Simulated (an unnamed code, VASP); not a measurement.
One calculation of Co, two programs

INCAR

```
SYSTEM = Co
ALGO = Normal ; EDIFF = 1E-6
ENCUT = 600 ; GGA = PE
GGA_COMPAT = .False. ; ISIF = 2
ISMEAR = 0 ; ISPIN = 2
LASPH = .True. ; LCHARG = .False.
LMAXMIX = 4 ; LORBIT = 11
LREAL = .False. ; LWAVE = .False.
MAGMOM = 2 2 2 2 ; NBANDS = 30
NELM = 200 ; PREC = Accurate
SIGMA = 0.018000000000000002
```

File KPOINTS:

```
k-points
0
Gamma
  12 12 4
  0 0 0
```

Contents of POSCAR:

```
Co
1.0
    2.4705617809      0.0000000000      0.0000000000
   -1.2352808905      2.1395692639      0.0000000000
    0.0000000000      0.0000000000      8.0882338000
Co
4
Direct
    0.6666666667      0.3333333333      0.7500000000
    0.0000000000      0.0000000000      0.5000000000
    0.3333333333      0.6666666667      0.2500000000
    0.0000000000      0.0000000000      0.0000000000
```

Contents of input.yaml:

```yaml
crystal:
  lattice:
    - [2.4705617809, 0.0, 0.0]
    - [-1.2352808905, 2.1395692639, 0.0]
    - [0.0, 0.0, 8.0882338]
  atoms:
    - { symbol: Co, position: [0.6666666667, 0.3333333333, 0.75], spin: 2.0 }
    - { symbol: Co, position: [0.0, 0.0, 0.5], spin: 2.0 }
    - { symbol: Co, position: [0.3333333333, 0.6666666667, 0.25], spin: 2.0 }
    - { symbol: Co, position: [0.0, 0.0, 0.0], spin: 2.0 }
hamiltonian:
  xc: pbe
  pseudopotentials: { kind: paw }
magnetization:
  spin_polarized: true
kpoints:
  mp_grid: { grid: [12, 12, 4] }
scf:
  occupations: { method: gaussian, width: 0.018 }
output:
  forces: true
  stress: true
  eigenvalues: true
```

Alike in both runs: task single point; functional PBE; k mesh 12 × 12 × 4; occupations gaussian, width 0.018 eV; collinear spin.

```csv
,VASP,unnamed code
version,VASP 6.6.1,unnamed code
potentials or method,"VASP PAW PBE potentials, release 64 (Co)",unnamed-code PAW
plane-wave cutoff (eV),600,420
valence electrons in the cell,36,68
```

The unnamed code gave:

```
gap on the k mesh at the Fermi level (eV)                     : none
pressure (GPa)                                                : 4.7
traceless stress, the component that is largest in VASP (GPa) : -3.13
net moment per atom (μB)                                      : 1.65
size of the moment on the site where the two differ most (μB) : 1.74
```

**Question.** Estimate VASP's values.

**Answer.** gap on the k mesh at the Fermi level (eV): none; pressure (GPa): 3.7; traceless stress, the component that is largest in VASP (GPa): -2.90; net moment per atom (μB): 1.65; size of the moment on the site where the two differ most (μB): 1.67.

Site moments also hang on the region over which each program counts them. A gap of «none» marks a metal or a gap that the smearing closes. VASP's potentials hold 36 valence electrons a cell and the unnamed code's 68, so a difference there can come from the potentials and not from the codes.

How long it took:

|  | VASP | unnamed code |
| --- | --- | --- |
| wall time | not given | 4 s |
| run on | 1 core | 2 threads |
| processor | virtual AMD Turin | AMD EPYC 9R45 (Zen 5) |
| launch command | `mpirun -np 1 vasp_std > vasp.out` | `dft run input.yaml --threads 2 --pin off --max-ram 5632MiB --backend cpu --events-out ev --progress --plain --runs-dir out` |

Each time is that of a single run on a host shared with other jobs, which can slow it. A time includes anything else that the run computed. The unnamed code was a development build.
